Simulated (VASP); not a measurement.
# BaO (Fm-3m) in VASP: further runs

Aim: see how the results for BaO move with the level of theory and the settings. Levels: PBE, r2SCAN, HSE06. Tasks: single point.

All numbers are computed with VASP 6.6.1; they aren't measurements. Logs are shortened: lines on timing, memory, paths and dates and some standing lists are left out, and cuts for length are marked.

## Step 1: The cell of the first run

It takes space group Fm-3m (No. 225, cubic). The conventional cell has a = 5.364 Å, b = 5.364 Å, c = 5.364 Å, α = 90.00°, β = 90.00°, γ = 90.00°. Ba (site symmetry m-3m) has 6 O at 2.68 Å within 3.5 Å. O (site symmetry m-3m) has 6 Ba at 2.68 Å within 3.5 Å.

## Step 2: Single point, PBE (strain -3.2%)

File INCAR:

```
PREC = Accurate
ENCUT = 600
EDIFF = 1E-6
ISMEAR = -1
SIGMA = 0.02
LREAL = F
LASPH = T
NELM = 120
ALGO = Normal
ISIF = 2
LWAVE = F
LCHARG = F
GGA = PE
NBANDS = 15
GGA_COMPAT = F
```

File KPOINTS:

```
Automatic mesh
0
Gamma
  8 8 8
```

File POSCAR:

```
BaO
1.0
    0.0000000000      2.6821317402      2.6821317402
    2.6821317402      0.0000000000      2.6821317402
    2.6821317402      2.6821317402      0.0000000000
Ba O
1 1
Direct
    0.0000000000      0.0000000000      0.0000000000
    0.5000000000      0.5000000000      0.5000000000
```

Potentials or basis: VASP PAW PBE potentials, release 64 (Ba_sv, O).

Run with:

```
cat potpaw_PBE.64/Ba_sv/POTCAR potpaw_PBE.64/O/POTCAR > POTCAR
mpirun -np 1 vasp_std > vasp.out
```

OUTCAR:

```text
PREC = Accurate
   ENCUT = 600
   EDIFF = 1E-6
   ISMEAR = -1
   LREAL = F
   LASPH = T
   NELM = 120
   ISIF = 2
   GGA = PE

 ion  position               nearest neighbor table
   1  0.000  0.000  0.000-   2 2.68   2 2.68   2 2.68   2 2.68   2 2.68   2 2.68
   2  0.500  0.500  0.500-   1 2.68   1 2.68   1 2.68   1 2.68   1 2.68   1 2.68

  LATTYP: Found a face centered cubic cell.
 ALAT       =     5.3642634804

  Lattice vectors:

 A1 = (   0.0000000000,   2.6821317402,   2.6821317402)
 A2 = (   2.6821317402,   0.0000000000,   2.6821317402)
 A3 = (   2.6821317402,   2.6821317402,   0.0000000000)

Analysis of symmetry for initial positions (statically):
=====================================================================
 Subroutine PRICEL returns:
 Original cell was already a primitive cell.

 Routine SETGRP: Setting up the symmetry group for a
 face centered cubic supercell.

 Subroutine GETGRP returns: Found 48 space group operations
 (whereof 48 operations were pure point group operations)
 out of a pool of 48 trial point group operations.

The static configuration has the point symmetry O_h .

Analysis of symmetry for dynamics (positions and initial velocities):
=====================================================================
 Subroutine PRICEL returns:
 Original cell was already a primitive cell.

 Routine SETGRP: Setting up the symmetry group for a
 face centered cubic supercell.

 Subroutine GETGRP returns: Found 48 space group operations
 (whereof 48 operations were pure point group operations)
 out of a pool of 48 trial point group operations.

The dynamic configuration has the point symmetry O_h .

 Subroutine INISYM returns: Found 48 space group operations
 (whereof 48 operations are pure point group operations),
 and found     1 'primitive' translations

----------------------------------------------------------------------------------------

                                     Primitive cell

  volume of cell :      38.5896

  direct lattice vectors                    reciprocal lattice vectors
     0.000000000  2.682131740  2.682131740    -0.186418882  0.186418882  0.186418882
     2.682131740  0.000000000  2.682131740     0.186418882 -0.186418882  0.186418882
     2.682131740  2.682131740  0.000000000     0.186418882  0.186418882 -0.186418882

  length of vectors
     3.793107083  3.793107083  3.793107083     0.322886975  0.322886975  0.322886975

  position of ions in fractional coordinates (direct lattice)
     0.000000000  0.000000000  0.000000000
     0.500000000  0.500000000  0.500000000

  ion indices of the primitive-cell ions
   primitive index   ion index
                 1           1
                 2           2

----------------------------------------------------------------------------------------

 KPOINTS: Automatic mesh

Automatic generation of k-mesh.
 Grid dimensions read from file:
 generate k-points for:    8    8    8

 Generating k-lattice:

  Cartesian coordinates                     Fractional coordinates (reciprocal lattice)
    -0.023302360  0.023302360  0.023302360     0.125000000  0.000000000  0.000000000
     0.023302360 -0.023302360  0.023302360     0.000000000  0.125000000  0.000000000
     0.023302360  0.023302360 -0.023302360     0.000000000  0.000000000  0.125000000

  Length of vectors
     0.040360872  0.040360872  0.040360872

  Shift w.r.t. Gamma in fractional coordinates (k-lattice)
     0.000000000  0.000000000  0.000000000

 Subroutine IBZKPT returns following result:
 ===========================================

 Found     29 irreducible k-points:

 Following reciprocal coordinates:
            Coordinates               Weight
  0.000000  0.000000  0.000000      1.000000
  0.125000  0.000000  0.000000      8.000000
  0.250000  0.000000  0.000000      8.000000
  0.375000  0.000000  0.000000      8.000000
  0.500000  0.000000  0.000000      4.000000
  0.125000  0.125000  0.000000      6.000000
[... 16 lines left out ...]
  0.500000  0.250000  0.125000     48.000000
 -0.375000  0.250000  0.125000     24.000000
 [... further k-points ...]
   k-points           NKPTS =     29   k-points in BZ     NKDIM =     29   number of bands    NBANDS=     15
   number of dos      NEDOS =    301   number of ions     NIONS =      2
   total plane-waves  NPLWV =  27000
   dimension x,y,z NGX =    30 NGY =   30 NGZ =   30
   dimension x,y,z NGXF=    60 NGYF=   60 NGZF=   60
   ions per type =               1   1
   NGX,Y,Z   is equivalent  to a cutoff of  13.15, 13.15, 13.15 a.u.
   NGXF,Y,Z  is equivalent  to a cutoff of  26.30, 26.30, 26.30 a.u.
 SYSTEM =  unknown system
   PREC   = accura    normal or accurate (medium, high low for compatibility)
   ISTART =      0    job   : 0-new  1-cont  2-samecut
   ICHARG =      2    charge: 1-file 2-atom 10-const
   ISPIN  =      1    spin polarized calculation?
   LNONCOLLINEAR =      F non collinear calculations
   LSORBIT =      F    spin-orbit coupling
   LASPH  =      T    aspherical Exc in radial PAW
   ENCUT  =  600.0 eV  44.10 Ry    6.64 a.u.   7.58  7.58  7.58*2*pi/ulx,y,z
   NELM   =    120;   NELMIN=  2; NELMDL= -5     # of ELM steps
   EDIFF  = 0.1E-05   stopping-criterion for ELM
   LREAL  =      F    real-space projection
   EDIFFG = 0.1E-04   stopping-criterion for IOM
   NSW    =      0    number of steps for IOM
   IBRION =     -1    ionic relax: 0-MD 1-quasi-New 2-CG
   NFREE  =      0    steps in history (QN), initial steepest desc. (CG)
   ISIF   =      2    stress and relaxation
   ISYM   =      2    0-nonsym 1-usesym 2-fastsym
   POTIM  = 0.5000    time-step for ionic-motion
   TEBEG  =    0.0;   TEEND  =   0.0 temperature during run
   PSTRESS=    0.0 pullay stress
   NELECT =      16.0000    total number of electrons
   NUPDOWN=      -1.0000    fix difference up-down
   EMIN   =  10.00;   EMAX   =-10.00  energy-range for DOS
   EFERMI =   0.00;   METHOD = LEGACY
   ISMEAR =    -1;   SIGMA  =   0.02  broadening in eV -4-tet -1-fermi 0-gaus
   EFERMI_NEDOS =   21; number of points for ismear=-14 and -15
   IALGO  =     38    algorithm
   IMIX   =      4    mixing-type and parameters
     AMIX     =   0.40;   BMIX     =  1.00
     AMIX_MAG =   1.60;   BMIX_MAG =  1.00
  volume/ion in A,a.u.               =      19.29       130.21
  Fermi-wavevector in a.u.,A,eV,Ry     =   1.220744  2.306872 20.275630  1.490217
  Thomas-Fermi vector in A             =   2.355951
   LORBIT       =      0    0 simple, 1 ext, 2 COOP (PROOUT), +10 PAW based schemes
   GGA     = PE    functional components
   LHFCALC =     F    Hartree Fock is set to
   AEXX    =    0.0000 exact exchange contribution
   IVDW    =     0    specifies the selected vdW correction
   LEPSILON=     F    determine dielectric tensor
   LRPA    =     F    only Hartree local field effects (RPA)
 non-spin polarized calculation
  energy-cutoff  :      600.00
  volume of cell :       38.59
 maximum number of plane-waves:      1308
   NGX = 15   NGY = 15   NGZ = 15

 number of electron      16.0000000 magnetization

 Free energy of the ion-electron system (eV)
  ---------------------------------------------------
  ext. energy  EPLUGINS =         0.00000000
  ---------------------------------------------------
  free energy    TOTEN  =       -11.60936685 eV

  energy without entropy =      -11.60936685  energy(sigma->0) =      -11.60936685

 E-fermi :   3.0034     XC(G=0): -10.0724

 val. band max:        2.6163465993   @ k =   0.5000   0.5000   0.0000
 cond. band min:       4.2050640720   @ k =   0.5000   0.5000   0.0000
 fundamental gap:      1.5887174727
 Fermi energy:         3.0033849747

 k-point     1 :       0.0000    0.0000    0.0000
  band No.  band energies     occupation
      1     -23.3843      2.00000
      2     -12.7161      2.00000
      3      -7.6725      2.00000
      4      -7.6725      2.00000
      5      -7.6725      2.00000
      6       1.9896      2.00000
      7       1.9896      2.00000
      8       1.9896      2.00000
      9       6.5716      0.00000
     10       7.1900      0.00000
     11       7.1900      0.00000
     12       7.1900      0.00000
     13       9.7104      0.00000
     14       9.7104      0.00000
     15      12.6035      0.00000

 k-point     2 :       0.1250    0.0000    0.0000
  band No.  band energies     occupation
      1     -23.3308      2.00000
      2     -12.8640      2.00000
      3      -7.7128      2.00000
      4      -7.6941      2.00000
      5      -7.6941      2.00000
      6       1.6338      2.00000
      7       1.7487      2.00000
      8       1.7487      2.00000
      9       6.9995      0.00000
     10       7.3188      0.00000
     11       7.5137      0.00000
     12       7.5137      0.00000
     13      10.1801      0.00000
     14      10.1801      0.00000
     15      13.6656      0.00000

 k-point     3 :       0.2500    0.0000    0.0000
  band No.  band energies     occupation
      1     -23.1971      2.00000
      2     -13.2220      2.00000
      3      -7.8022      2.00000
      4      -7.7446      2.00000
      5      -7.7446      2.00000
      6       0.9543      2.00000
      7       1.2421      2.00000
      8       1.2421      2.00000
      9       7.0072      0.00000
     10       8.3945      0.00000
     11       8.3945      0.00000
     12       8.9413      0.00000
     13      11.3297      0.00000
     14      11.3297      0.00000
     15      15.9906      0.00000
[... 343 lines left out ...]
 k-point    23 :       0.5000    0.2500    0.1250
  band No.  band energies     occupation
      1     -22.9890      2.00000
      2     -13.4535      2.00000
      3      -8.4769      2.00000
      4      -8.2855      2.00000
      5      -7.8058      2.00000
      6       0.7971      2.00000
      7       1.0685      2.00000
      8       1.8461      2.00000
      9       6.6282      0.00000
     10       8.8243      0.00000
     11      10.2873      0.00000
     12      10.5070      0.00000
     13      12.6805      0.00000
     14      14.3078      0.00000
     15      16.0797      0.00000

 k-point    24 :      -0.3750    0.2500    0.1250
  band No.  band energies     occupation
      1     -22.9415      2.00000
      2     -13.5257      2.00000
      3      -8.4991      2.00000
      4      -8.4830      2.00000
      5      -7.7899      2.00000
      6       0.6511      2.00000
      7       1.4329      2.00000
      8       1.4669      2.00000
      9       7.4766      0.00000
     10       8.1242      0.00000
     11      10.7806      0.00000
     12      11.0069      0.00000
     13      13.3127      0.00000
     14      15.0524      0.00000
     15      15.5198      0.00000

 [... further k-points ...]
[... 5 lines left out ...]
  --------------------------------------------------------------------------------------
  -------------------------------------------------------------------------------------
  Total        3.0736683      3.0736683      3.0736683     -0.0000000     -0.0000000     -0.0000000
  in kB      127.6136893    127.6136893    127.6136893     -0.0000000     -0.0000000     -0.0000000
  external PRESSURE =     127.6136893 kB  Pullay stress =       0.0000000 kB

 VOLUME and BASIS-vectors are now :
 -----------------------------------------------------------------------------
  energy-cutoff  :      600.00
  volume of cell :       38.59
      direct lattice vectors                 reciprocal lattice vectors
     0.000000000  2.682131740  2.682131740    -0.186418882  0.186418882  0.186418882
     2.682131740  0.000000000  2.682131740     0.186418882 -0.186418882  0.186418882
     2.682131740  2.682131740  0.000000000     0.186418882  0.186418882 -0.186418882

 POSITION                                       TOTAL-FORCE (eV/Angst)
 -----------------------------------------------------------------------------------
      0.00000      0.00000      0.00000         0.000000      0.000000     -0.000000
      2.68213      2.68213      2.68213         0.000000     -0.000000      0.000000
 -----------------------------------------------------------------------------------
    total drift:                                0.000000      0.000000      0.000000

  FREE ENERGIE OF THE ION-ELECTRON SYSTEM (eV)
  ---------------------------------------------------
  free  energy   TOTEN  =       -11.6093668496 eV

  energy  without entropy=      -11.6093668495  energy(sigma->0) =      -11.60936685
```

Wall time 26 s (1 thread of Intel Xeon 8259CL, shared host); peak memory 0.18 GiB.

What came out:

```yaml
Free_energy: -11.6094 eV
Pressure: 12.8 GPa
Band_gap_on_the_k_mesh: 1.59 eV
```

Caveat: the cell differs from its parent crystal (strain -3.2%); the cell stands under pressure; spin-orbit coupling is left out, which moves the levels of the heavy elements. A k mesh can miss the band edges.

## Step 3: Single point, r2SCAN (strain -3.2%)

POSCAR is that of step 2.

File INCAR.step1:

```
ALGO = Normal ; EDIFF = 1E-5
ENCUT = 660 ; GGA = PE
GGA_COMPAT = False ; ISMEAR = 0
LASPH = True ; LCHARG = False
LREAL = False ; LWAVE = True
NBANDS = 15 ; NELM = 120
PREC = Accurate ; SIGMA = 0.01
```

File INCAR.step2:

```
ALGO = Normal ; EDIFF = 1E-6
ENCUT = 660 ; GGA_COMPAT = False
ISIF = 2 ; ISMEAR = 0
ISTART = 1 ; LASPH = True
LCHARG = False ; LMIXTAU = True
LREAL = False ; LWAVE = False
METAGGA = R2SCAN ; NBANDS = 15
NELM = 120 ; PREC = Accurate
SIGMA = 0.01
```

File KPOINTS:

```
k-points
0
Gamma
  8 8 8
```

Potentials or basis: VASP PAW PBE potentials, release 64 (Ba_sv, O).

Run with:

```
cat potpaw_PBE.64/Ba_sv/POTCAR potpaw_PBE.64/O/POTCAR > POTCAR
cp INCAR.step1 INCAR
mpirun -np 1 vasp_std > vasp.out
cp INCAR.step2 INCAR
mpirun -np 1 vasp_std > vasp.out
```

It took 95 s on 1 thread of Intel Xeon 8259CL, shared host; peak memory 0.2 GiB.

The run converged. Its results:

| Item | Value |
| --- | --- |
| Free energy | -37.6657 eV |
| Pressure | 11.8 GPa |
| Band gap on the k mesh | 1.92 eV |

Levels at points of the mesh, in eV from the valence-band top:
| k point | band 6 | band 7 | band 8 | band 9 | band 10 | band 11 |
| --- | --- | --- | --- | --- | --- | --- |
| (0.00, 0.00, 0.00) | -0.67 | -0.67 | -0.67 | 4.57 | 5.01 | 5.01 |
| (0.50, 0.00, 0.00) | -2.40 | -2.01 | -2.01 | 5.38 | 7.91 | 7.91 |
| (0.50, 0.50, 0.00) | -0.34 | -0.34 | 0.00 | 1.92 | 6.95 | 9.96 |

Caveat: the cell differs from its parent crystal (strain -3.2%); the cell stands under pressure; the PAW data sets were made with another functional, which shifts forces and pressure a little; spin-orbit coupling is left out, which moves the levels of the heavy elements. A k mesh can miss the band edges.

## Step 4: Single point, HSE06 (strain -3.2%)

POSCAR is that of step 3.

File INCAR.step1:

```
SYSTEM = BaO
  PREC = Accurate
  ENCUT = 520
  EDIFF = 1E-5
  ISMEAR = 0
  SIGMA = 0.01
  LREAL = .FALSE.
  LASPH = .TRUE.
  NELM = 120
  ALGO = Normal
  ISIF = 2
  LWAVE = .TRUE.
  LCHARG = .FALSE.
  GGA = PE
  NBANDS = 15
  GGA_COMPAT = .FALSE.
```

File INCAR.step2:

```
SYSTEM = BaO
  PREC = Accurate
  ENCUT = 520
  EDIFF = 1E-6
  ISMEAR = 0
  SIGMA = 0.01
  LREAL = .FALSE.
  LASPH = .TRUE.
  NELM = 120
  ALGO = Normal
  ISIF = 2
  LWAVE = .FALSE.
  LCHARG = .FALSE.
  GGA = PE
  LHFCALC = .TRUE.
  HFSCREEN = 0.2079
  PRECFOCK = Normal
  ISTART = 1
  NBANDS = 15
  GGA_COMPAT = .FALSE.
```

File KPOINTS:

```
regular mesh
0
G
  6 6 6
  0 0 0
```

Run with:

```
cat potpaw_PBE.64/Ba_sv/POTCAR potpaw_PBE.64/O/POTCAR > POTCAR
cp INCAR.step1 INCAR
mpirun -np 1 vasp_std > vasp.out
cp INCAR.step2 INCAR
mpirun -np 1 vasp_std > vasp.out
```

Run time: 72 min. Hardware: 1 thread of Intel Xeon 8259CL, shared host; peak memory 0.28 GiB.

The run converged. Its results:

```yaml
Free_energy: -13.7186 eV
Pressure: 10.9 GPa
Band_gap_on_the_k_mesh: 2.85 eV
```

Levels at points of the mesh, in eV from the valence-band top:
| k point | band 4 | band 5 | band 6 | band 7 | band 8 | band 9 | band 10 | band 11 | band 12 | band 13 |
| --- | --- | --- | --- | --- | --- | --- | --- | --- | --- | --- |
| (0.00, 0.00, 0.00) | -10.69 | -10.69 | -0.72 | -0.72 | -0.72 | 5.31 | 5.99 | 5.99 | 5.99 | 8.59 |
| (0.50, 0.00, 0.00) | -10.82 | -10.82 | -2.55 | -2.14 | -2.14 | 6.42 | 9.01 | 9.01 | 10.11 | 13.03 |
| (0.50, 0.50, 0.00) | -11.53 | -11.53 | -0.36 | -0.36 | 0.00 | 2.85 | 7.85 | 10.92 | 11.59 | 12.02 |

Caveat: the cell differs from its parent crystal (strain -3.2%); the cell stands under pressure; the PAW data sets were made with another functional, which shifts forces and pressure a little; spin-orbit coupling is left out, which moves the levels of the heavy elements. A k mesh can miss the band edges.

## Step 5: Summary

```tsv
level	k mesh	cutoff (eV)	smearing	grid for exact exchange (PRECFOCK)	share of exact exchange	screening parameter	gap on the mesh (eV)	pressure (GPa)
PBE	8 × 8 × 8	600	fermi-dirac 0.02 eV	-	-	-	1.59	12.8
r2SCAN	8 × 8 × 8	660	gaussian 0.01 eV	-	-	-	1.92	11.8
HSE06	6 × 6 × 6	520	gaussian 0.01 eV	Normal	0.25	0.2079 1/Å	2.85	10.9
```

Alike in all rows: task single point; potentials or basis VASP PAW PBE potentials, release 64 (Ba_sv, O); no spin polarisation; cell as given.

Caveats: the cell stands under pressure; spin-orbit coupling is left out, which moves the levels of the heavy elements; the PAW data sets were made with another functional, which shifts forces and pressure a little (at least some runs).

Absolute energies hang on the potentials; compare differences alone.
